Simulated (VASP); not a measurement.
**WS2: single point with PBEsol**

System: WS2, a slab with vacuum.

```
CELL_PARAMETERS angstrom
3.23188 0.00000 0.00000
-1.61594 2.79889 0.00000
0.00000 0.00000 30.34483
ATOMIC_POSITIONS crystal
W 0.00000 0.00000 0.29659
S 0.33333 0.66667 0.34741
S 0.66667 0.33333 0.24577
```

| Property | Result |
| --- | --- |
| Program | VASP 6.6.1 |
| Task | single point |
| Functional | PBEsol |
| Potentials or basis | VASP PAW PBE potentials, release 64 (W_sv, S) |
| Cutoff | 400 eV |
| k mesh | 6 × 6 × 1 |
| Occupations | methfessel-paxton, width 0.5 eV |
| Spin | no spin polarisation |
| Dipole correction | yes |
| Further INCAR settings | ALGO = Normal; EDIFF = 1e-06; NBANDS = 20; NELMDL = -8 |

```yaml
Largest_force: 0.010 eV/Å
Band_gap_on_the_k_mesh: zero (bands 13 and 14 overlap by 1.29 eV)
```

Forces in eV/Å, atoms in the order of the input:
```
W    0.000  0.000  0.000
S    0.000  0.000  0.010
S    0.000  0.000 -0.010
```

Levels at points of the mesh, in eV from the Fermi level:
```csv
k point,band 10,band 11,band 12,band 13,band 14,band 15,band 16,band 17
"(0.00, 0.00, 0.00)",-2.90,-0.68,-0.68,-0.48,-0.43,-0.43,3.71,3.71
"(0.50, 0.00, 0.00)",-4.22,-2.98,-1.87,-1.84,1.65,2.39,4.10,4.28
```

Run time: 79 s on 1 thread of Intel(R) Xeon(R) Processor (Emerald Rapids) (shared host), peak memory 0.33 GiB.

Caveat: the k points lie up to 0.37 Å⁻¹ apart, too coarse for converged energies and pressures of a metal; the PAW data sets were made with another functional, which shifts forces and pressure a little; spin-orbit coupling is left out, which moves the levels of the heavy elements.
